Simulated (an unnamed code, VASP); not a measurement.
## Ga2AsP in VASP and in the unnamed code

Contents of POSCAR:

```
Ga2AsP
1.0
    4.0084324382      0.0000000000      0.0000000000
    0.0000000000      4.0084324382      0.0000000000
    0.0000000000      0.0000000000      5.6620950099
P Ga As
1 2 1
Direct
    0.0000000000      0.0000000000      0.0000000000
    0.0000000000      0.5000000000      0.7585251818
    0.5000000000      0.0000000000      0.2414748182
    0.5000000000      0.5000000000      0.5000000000
```

File INCAR.step1:

```
ALGO = Normal
EDIFF = 1E-4
ENCUT = 520
GGA = PE
ISMEAR = 0
LASPH = True
LCHARG = False
LREAL = False
LWAVE = True
NBANDS = 26
NELM = 60
PREC = Accurate
SIGMA = 0.01
```

Contents of INCAR.step2:

```
ALGO = Normal
EDIFF = 1E-6
ENCUT = 520
ISIF = 2
ISMEAR = 0
ISTART = 1
LASPH = True
LCHARG = False
LMIXTAU = True
LREAL = False
LWAVE = False
METAGGA = R2SCAN
NBANDS = 26
NELM = 60
PREC = Accurate
SIGMA = 0.01
```

KPOINTS

```
k-points
0
Gamma
  6 6 4
```

Input for the unnamed code:

```yaml
crystal:
  lattice:
    - [4.0084324382, 0.0, 0.0]
    - [0.0, 4.0084324382, 0.0]
    - [0.0, 0.0, 5.6620950099]
  atoms:
    - { symbol: P, position: [0.0, 0.0, 0.0] }
    - { symbol: Ga, position: [0.0, 0.5, 0.7585251818] }
    - { symbol: As, position: [0.5, 0.5, 0.5] }
    - { symbol: Ga, position: [0.5, 0.0, 0.2414748182] }
kpoints:
  mp_grid: { grid: [6, 6, 4] }
hamiltonian:
  xc: r2scan
scf:
  occupations: { method: fixed }
  n_extra_bands: 5
output:
  forces: true
  stress: true
  eigenvalues: true
```

Alike in both runs: task single point; functional r2SCAN; k mesh 6 × 6 × 4; no spin polarisation.

|  | VASP | unnamed code |
| --- | --- | --- |
| version | VASP 6.6.1 | unnamed code |
| potentials or method | VASP PAW PBE potentials, release 64 (P, Ga_d, As) | plane waves, PAW |
| plane-wave cutoff (eV) | 520 | 500 |
| occupations | gaussian, width 0.01 eV | fixed |
| valence electrons in the cell | 36 | 46 |

VASP gave:

- gap on the k mesh at the Fermi level (eV): 1.10
- pressure (GPa): -4.1
- rms of the force components (eV/Å): 0.006

Problem. What did the unnamed code give for the same quantities?

Solution. gap on the k mesh at the Fermi level (eV): 1.12; pressure (GPa): -4.1; rms of the force components (eV/Å): 0.008.

VASP's potentials were made for PBE, not for r2SCAN. VASP's potentials hold 36 valence electrons a cell and the unnamed code's 46, so a difference there can come from the potentials and not from the codes.

How long it took:

|  | VASP | unnamed code |
| --- | --- | --- |
| wall time | not given | 7.8 s |
| run on | 1 core | 2 threads |
| processor | Intel Xeon 6975P-C (Granite Rapids) | Arm Neoverse V2 |
| launch command | `mpirun -np 1 vasp_std > vasp.out` | `dft run input.yaml --threads 2 --pin off --max-ram 2764MiB --backend cpu --events-out ev --progress --plain --runs-dir out` |

Each time is that of a single run on a host shared with other jobs, which can slow it. A run may also have computed things that aren't shown. The unnamed code was a development build.
